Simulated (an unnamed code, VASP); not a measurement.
# Na: VASP beside the unnamed code

Contents of INCAR:

```
SYSTEM = Na
PREC = Accurate ; ENCUT = 520
EDIFF = 1E-6 ; ISMEAR = -1
SIGMA = 0.1 ; LREAL = .FALSE.
LASPH = .TRUE. ; NELM = 100
ALGO = Normal ; ISIF = 2
LWAVE = .FALSE. ; LCHARG = .FALSE.
NBANDS = 10
```

The input KPOINTS:

```
Automatic mesh
0
G
  12 12 12
  0 0 0
```

The input POSCAR:

```
Na
1.0
    0.0000000000      2.6568959411      2.6568959411
    2.6568959411      0.0000000000      2.6568959411
    2.6568959411      2.6568959411      0.0000000000
Na
1
Direct
    0.0000000000      0.0000000000      0.0000000000
```

Input for the unnamed code:

```yaml
crystal:
  lattice:
    - [0.0, 2.6568959411, 2.6568959411]
    - [2.6568959411, 0.0, 2.6568959411]
    - [2.6568959411, 2.6568959411, 0.0]
  atoms:
    - { symbol: Na, position: [0.0, 0.0, 0.0] }
hamiltonian:
  xc: lda
  pseudopotentials:
    kind: paw
    paw:
      Na: "pseudopotentials/Na.paw"
basis:
  ecutwfc: 420
  fft_grid_basis: typed
kpoints:
  mp_grid: { grid: [12, 12, 12], shift: [0, 0, 0] }
magnetization:
  spin_polarized: false
scf:
  occupations: { method: fermi_dirac, width: 0.1 }
  lower_state_search: "off"
output:
  stress: true
```

Alike in both runs: task single point; functional LDA; k mesh 12 × 12 × 12; occupations fermi-dirac, width 0.1 eV; no spin polarisation.

```csv
,VASP,unnamed code
version,VASP 6.6.1,unnamed code
potentials or method,"VASP PAW LDA potentials, release 64 (Na_pv), cutoff 520 eV","plane waves (420 eV) with PAW, scalar-relativistic"
valence electrons in the cell,7,9
```

The unnamed code gave:

* pressure (GPa): -0.8

Problem. Which values does VASP return?

Solution. Pressure (GPa): -0.9.

LDA's correlation is that of Perdew and Zunger in VASP and of Perdew and Wang (1992) in the unnamed code. VASP's potentials hold 7 valence electrons a cell and the unnamed code's 9, so a difference there can come from the potentials and not from the codes.
